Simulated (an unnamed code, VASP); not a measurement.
**CsCdCl2 in VASP and in the unnamed code**

```
CELL_PARAMETERS angstrom
3.93129 0.00000 0.00000
0.00000 3.93129 0.00000
0.00000 0.00000 7.89472
ATOMIC_POSITIONS crystal
Cs 0.00000 0.00000 0.50000
Cd 0.00000 0.00000 0.00000
Cl 0.50000 0.50000 0.22042
Cl 0.50000 0.50000 0.77958
```

Alike in both runs: functional PBE; k mesh 4 × 4 × 2; occupations gaussian, width 0.1 eV; no spin polarisation.

The unnamed code relaxed the structure, and its values are those at the end. VASP's run is a single point on that final structure, the one shown.

|  | VASP | unnamed code |
| --- | --- | --- |
| version | VASP 6.6.1 | unnamed code |
| potentials or method | VASP PAW PBE potentials, release 64 (Cs_sv, Cd, Cl) | scalar-relativistic, plane waves, PAW |
| plane-wave cutoff (eV) | 520 | 420 |
| valence electrons in the cell | 35 | 43 |

|  | VASP | unnamed code | unnamed code less VASP |
| --- | --- | --- | --- |
| gap on the k mesh at the Fermi level (eV) | none | none | - |
| pressure (GPa) | 0.2 | 0.1 | -0.03 |

A gap of «none» marks a metal or a gap that the smearing closes. With one functional, cell and mesh, what is left measures potentials, basis and numerics. VASP's potentials hold 35 valence electrons a cell and the unnamed code's 43, so a difference there can come from the potentials and not from the codes.

The k mesh is coarse, so the values compare programs but aren't converged. Neither program's run includes spin-orbit coupling.

Run times:

- unnamed code: 8 s of wall time on 1 thread of an Intel Xeon Platinum 8488C (Sapphire Rapids), started by `dft run input.yaml --threads 1 --pin off --max-ram 2048MiB --backend cpu --events-out ev --progress --plain --runs-dir out`.

Each run was timed once on a host shared with other jobs, which can slow it. The unnamed code's time covers its whole relaxation, of 4 steps. The unnamed code was a development build.
